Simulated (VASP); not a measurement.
# CdS (rocksalt type) (Fm-3m) in VASP: further runs

CdS (rocksalt type) is run at these levels: PBE; tasks: single point.

Program: VASP 6.6.1. These are calculated values, not measurements. Logs are shortened: lines on timing, memory, paths and dates and some standing lists are left out, and cuts for length are marked.

### Step 1. The cell of the first run

It takes space group Fm-3m (No. 225, cubic). The conventional cell has a = 5.059 Å, b = 5.059 Å, c = 5.059 Å, α = 90.00°, β = 90.00°, γ = 90.00°. Within 3.3 Å of Cd (site symmetry m-3m) lie 6 S at 2.53 Å. S (site symmetry m-3m) has 6 Cd at 2.53 Å within 3.3 Å.

### Step 2. Single point, PBE

File INCAR:

```
ALGO     = Normal         # electronic algorithm
EDIFF    = 1E-6           # SCF threshold, eV
ENCUT    = 520            # plane-wave cutoff, eV
GGA      = PE             # functional
ISIF     = 2              # what is computed and relaxed
ISMEAR   = -1             # smearing method
LASPH    = T              # aspherical terms in the spheres
LCHARG   = F              # write CHGCAR
LREAL    = F              # projectors in reciprocal space
LWAVE    = F              # write WAVECAR
NBANDS   = 16             # bands
NELM     = 80             # most SCF steps
PREC     = Accurate       # precision mode
SIGMA    = 0.08           # smearing width, eV
```

File KPOINTS:

```
k-points
0
Gamma
  14 14 14
```

File POSCAR:

```
CdS
1.0
    0.0000000000      2.5292703057      2.5292703057
    2.5292703057      0.0000000000      2.5292703057
    2.5292703057      2.5292703057      0.0000000000
Cd S
1 1
Direct
    0.0000000000      0.0000000000      0.0000000000
    0.5000000000      0.5000000000      0.5000000000
```

Potentials or basis: VASP PAW PBE potentials, release 64 (Cd, S).

The run is started by

```sh
$ cat potpaw_PBE.64/Cd/POTCAR potpaw_PBE.64/S/POTCAR > POTCAR
$ mpirun -np 1 vasp_std > vasp.out
```

OUTCAR:

```text
EDIFF = 1E-6
   ENCUT = 520
   GGA = PE
   ISIF = 2
   ISMEAR = -1
   LASPH = T
   LREAL = F
   NELM = 80
   PREC = Accurate

 ion  position               nearest neighbor table
   1  0.000  0.000  0.000-   2 2.53   2 2.53   2 2.53   2 2.53   2 2.53   2 2.53
   2  0.500  0.500  0.500-   1 2.53   1 2.53   1 2.53   1 2.53   1 2.53   1 2.53

  LATTYP: Found a face centered cubic cell.
 ALAT       =     5.0585406114

  Lattice vectors:

 A1 = (   0.0000000000,   2.5292703057,   2.5292703057)
 A2 = (   2.5292703057,   0.0000000000,   2.5292703057)
 A3 = (   2.5292703057,   2.5292703057,   0.0000000000)

Analysis of symmetry for initial positions (statically):
=====================================================================
 Subroutine PRICEL returns:
 Original cell was already a primitive cell.

 Routine SETGRP: Setting up the symmetry group for a
 face centered cubic supercell.

 Subroutine GETGRP returns: Found 48 space group operations
 (whereof 48 operations were pure point group operations)
 out of a pool of 48 trial point group operations.

The static configuration has the point symmetry O_h .

Analysis of symmetry for dynamics (positions and initial velocities):
=====================================================================
 Subroutine PRICEL returns:
 Original cell was already a primitive cell.

 Routine SETGRP: Setting up the symmetry group for a
 face centered cubic supercell.

 Subroutine GETGRP returns: Found 48 space group operations
 (whereof 48 operations were pure point group operations)
 out of a pool of 48 trial point group operations.

The dynamic configuration has the point symmetry O_h .

 Subroutine INISYM returns: Found 48 space group operations
 (whereof 48 operations are pure point group operations),
 and found     1 'primitive' translations

----------------------------------------------------------------------------------------

                                     Primitive cell

  volume of cell :      32.3605

  direct lattice vectors                    reciprocal lattice vectors
     0.000000000  2.529270306  2.529270306    -0.197685474  0.197685474  0.197685474
     2.529270306  0.000000000  2.529270306     0.197685474 -0.197685474  0.197685474
     2.529270306  2.529270306  0.000000000     0.197685474  0.197685474 -0.197685474

  length of vectors
     3.576928369  3.576928369  3.576928369     0.342401285  0.342401285  0.342401285

  position of ions in fractional coordinates (direct lattice)
     0.000000000  0.000000000  0.000000000
     0.500000000  0.500000000  0.500000000

  ion indices of the primitive-cell ions
   primitive index   ion index
                 1           1
                 2           2

----------------------------------------------------------------------------------------

 KPOINTS: k-points

Automatic generation of k-mesh.
 Grid dimensions read from file:
 generate k-points for:   14   14   14

 Generating k-lattice:

  Cartesian coordinates                     Fractional coordinates (reciprocal lattice)
    -0.014120391  0.014120391  0.014120391     0.071428571  0.000000000  0.000000000
     0.014120391 -0.014120391  0.014120391     0.000000000  0.071428571  0.000000000
     0.014120391  0.014120391 -0.014120391     0.000000000  0.000000000  0.071428571

  Length of vectors
     0.024457235  0.024457235  0.024457235

  Shift w.r.t. Gamma in fractional coordinates (k-lattice)
     0.000000000  0.000000000  0.000000000

 Subroutine IBZKPT returns following result:
 ===========================================

 Found    104 irreducible k-points:

 Following reciprocal coordinates:
            Coordinates               Weight
  0.000000  0.000000  0.000000      1.000000
  0.071429  0.000000  0.000000      8.000000
  0.142857  0.000000  0.000000      8.000000
  0.214286  0.000000  0.000000      8.000000
  0.285714  0.000000  0.000000      8.000000
  0.357143  0.000000  0.000000      8.000000
[... 16 lines left out ...]
  0.214286  0.142857  0.000000     24.000000
  0.285714  0.142857  0.000000     24.000000
 [... further k-points ...]
   k-points           NKPTS =    104   k-points in BZ     NKDIM =    104   number of bands    NBANDS=     16
   number of dos      NEDOS =    301   number of ions     NIONS =      2
   total plane-waves  NPLWV =  21952
   dimension x,y,z NGX =    28 NGY =   28 NGZ =   28
   dimension x,y,z NGXF=    56 NGYF=   56 NGZF=   56
   ions per type =               1   1
   NGX,Y,Z   is equivalent  to a cutoff of  13.01, 13.01, 13.01 a.u.
   NGXF,Y,Z  is equivalent  to a cutoff of  26.03, 26.03, 26.03 a.u.
 SYSTEM =  unknown system
   PREC   = accura    normal or accurate (medium, high low for compatibility)
   ISTART =      0    job   : 0-new  1-cont  2-samecut
   ICHARG =      2    charge: 1-file 2-atom 10-const
   ISPIN  =      1    spin polarized calculation?
   LNONCOLLINEAR =      F non collinear calculations
   LSORBIT =      F    spin-orbit coupling
   LASPH  =      T    aspherical Exc in radial PAW
   ENCUT  =  520.0 eV  38.22 Ry    6.18 a.u.   6.65  6.65  6.65*2*pi/ulx,y,z
   NELM   =     80;   NELMIN=  2; NELMDL= -5     # of ELM steps
   EDIFF  = 0.1E-05   stopping-criterion for ELM
   LREAL  =      F    real-space projection
   EDIFFG = 0.1E-04   stopping-criterion for IOM
   NSW    =      0    number of steps for IOM
   IBRION =     -1    ionic relax: 0-MD 1-quasi-New 2-CG
   NFREE  =      0    steps in history (QN), initial steepest desc. (CG)
   ISIF   =      2    stress and relaxation
   ISYM   =      2    0-nonsym 1-usesym 2-fastsym
   POTIM  = 0.5000    time-step for ionic-motion
   TEBEG  =    0.0;   TEEND  =   0.0 temperature during run
   PSTRESS=    0.0 pullay stress
   NELECT =      18.0000    total number of electrons
   NUPDOWN=      -1.0000    fix difference up-down
   EMIN   =  10.00;   EMAX   =-10.00  energy-range for DOS
   EFERMI =   0.00;   METHOD = LEGACY
   ISMEAR =    -1;   SIGMA  =   0.08  broadening in eV -4-tet -1-fermi 0-gaus
   EFERMI_NEDOS =   21; number of points for ismear=-14 and -15
   IALGO  =     38    algorithm
   IMIX   =      4    mixing-type and parameters
     AMIX     =   0.40;   BMIX     =  1.00
     AMIX_MAG =   1.60;   BMIX_MAG =  1.00
  volume/ion in A,a.u.               =      16.18       109.19
  Fermi-wavevector in a.u.,A,eV,Ry     =   1.346358  2.544247 24.662992  1.812679
  Thomas-Fermi vector in A             =   2.474196
   LORBIT       =      0    0 simple, 1 ext, 2 COOP (PROOUT), +10 PAW based schemes
   GGA     = PE    functional components
   LHFCALC =     F    Hartree Fock is set to
   AEXX    =    0.0000 exact exchange contribution
   IVDW    =     0    specifies the selected vdW correction
   LEPSILON=     F    determine dielectric tensor
   LRPA    =     F    only Hartree local field effects (RPA)
 non-spin polarized calculation
  energy-cutoff  :      520.00
  volume of cell :       32.36
 maximum number of plane-waves:       893
   NGX = 13   NGY = 13   NGZ = 13

 number of electron      17.9999999 magnetization

 Free energy of the ion-electron system (eV)
  ---------------------------------------------------
  ext. energy  EPLUGINS =         0.00000000
  ---------------------------------------------------
  free energy    TOTEN  =        -5.11461920 eV

  energy without entropy =       -5.11292746  energy(sigma->0) =       -5.11377333

 E-fermi :   5.8741     XC(G=0): -11.6134

 val. band max:        5.7644534741   @ k =   0.5000   0.5000   0.0000
 cond. band min:       6.0170784422   @ k =   0.4286   0.4286   0.0000
 fundamental gap:      0.2526249681
 Fermi energy:         5.8740989074

 k-point     1 :       0.0000    0.0000    0.0000
  band No.  band energies     occupation
      1      -9.2061      2.00000
      2      -2.8015      2.00000
      3      -2.8015      2.00000
      4      -2.7993      2.00000
      5      -2.7993      2.00000
      6      -2.7993      2.00000
[... 8 lines left out ...]
     15      18.5557      0.00000
     16      18.5557      0.00000

 k-point     2 :       0.0714    0.0000    0.0000
  band No.  band energies     occupation
      1      -9.1406      2.00000
      2      -2.8345      2.00000
      3      -2.8345      2.00000
      4      -2.8124      2.00000
      5      -2.7807      2.00000
      6      -2.7807      2.00000
[... 8 lines left out ...]
     15      17.2212      0.00000
     16      17.2212      0.00000

 k-point     3 :       0.1429    0.0000    0.0000
  band No.  band energies     occupation
      1      -8.9487      2.00000
      2      -2.9254      2.00000
      3      -2.9254      2.00000
      4      -2.8550      2.00000
      5      -2.7270      2.00000
      6      -2.7270      2.00000
[... 8 lines left out ...]
     15      16.4142      0.00000
     16      17.5597      0.00000

 k-point     4 :       0.2143    0.0000    0.0000
  band No.  band energies     occupation
      1      -8.6447      2.00000
      2      -3.0509      2.00000
      3      -3.0509      2.00000
      4      -2.9379      2.00000
      5      -2.6480      2.00000
      6      -2.6480      2.00000
[... 8 lines left out ...]
     15      16.4937      0.00000
     16      17.4639      0.00000
[... 324 lines left out ...]
 k-point    22 :       0.1429    0.1429    0.0000
  band No.  band energies     occupation
      1      -8.8785      2.00000
      2      -3.0626      2.00000
      3      -2.8619      2.00000
      4      -2.7629      2.00000
      5      -2.7364      2.00000
      6      -2.7364      2.00000
[... 8 lines left out ...]
     15      18.8242      0.00000
     16      19.1524      0.00000

 k-point    23 :       0.2143    0.1429    0.0000
  band No.  band energies     occupation
      1      -8.6744      2.00000
      2      -3.1662      2.00000
      3      -2.8981      2.00000
      4      -2.8208      2.00000
      5      -2.6922      2.00000
      6      -2.6466      2.00000
[... 8 lines left out ...]
     15      18.5262      0.00000
     16      19.6105      0.00000

 k-point    24 :       0.2857    0.1429    0.0000
  band No.  band energies     occupation
      1      -8.3815      2.00000
      2      -3.2620      2.00000
      3      -2.9508      2.00000
      4      -2.9278      2.00000
      5      -2.6266      2.00000
      6      -2.5452      2.00000
[... 8 lines left out ...]
     15      18.4847      0.00000
     16      19.4631      0.00000

 [... further k-points ...]

------------------------ aborting loop because EDIFF is reached ----------------------------------------

  FORCE on cell =-STRESS in cart. coord.  units (eV):
  Direction    XX          YY          ZZ          XY          YZ          ZX
  --------------------------------------------------------------------------------------
  -------------------------------------------------------------------------------------
  Total        6.7135056      6.7135056      6.7135056      0.0000000      0.0000000      0.0000000
  in kB      332.3871362    332.3871362    332.3871362      0.0000000      0.0000000      0.0000000
  external PRESSURE =     332.3871362 kB  Pullay stress =       0.0000000 kB

 VOLUME and BASIS-vectors are now :
 -----------------------------------------------------------------------------
  energy-cutoff  :      520.00
  volume of cell :       32.36
      direct lattice vectors                 reciprocal lattice vectors
     0.000000000  2.529270306  2.529270306    -0.197685474  0.197685474  0.197685474
     2.529270306  0.000000000  2.529270306     0.197685474 -0.197685474  0.197685474
     2.529270306  2.529270306  0.000000000     0.197685474  0.197685474 -0.197685474

 POSITION                                       TOTAL-FORCE (eV/Angst)
 -----------------------------------------------------------------------------------
      0.00000      0.00000      0.00000         0.000000      0.000000      0.000000
      2.52927      2.52927      2.52927         0.000000      0.000000     -0.000000
 -----------------------------------------------------------------------------------
    total drift:                                0.000000      0.000000      0.000000

  FREE ENERGIE OF THE ION-ELECTRON SYSTEM (eV)
  ---------------------------------------------------
  free  energy   TOTEN  =        -5.1146191953 eV

  energy  without entropy=       -5.1129274636  energy(sigma->0) =       -5.11377333
```

It took 83 s on 1 thread of Intel Xeon 8259CL, shared host; peak memory 0.19 GiB.

Results:

```
Free energy : -5.1146 eV
Pressure    : 33.2 GPa
```

Levels at points of the mesh, in eV from the Fermi level:
```
           k point  band 6  band 7  band 8  band 9  band 10  band 11  band 12  band 13
(0.00, 0.00, 0.00)   -8.67   -1.63   -1.63   -1.63     1.90     8.94     8.94     8.94
(0.50, 0.00, 0.00)   -8.27   -6.23   -0.23   -0.23     2.90     5.32     5.32     8.75
(0.50, 0.50, 0.00)   -6.87   -6.36   -3.55   -3.55    -0.11     5.35    11.21    12.88
```

Caveat: the cell stands under pressure.

(Continued in part 2 of 2.)
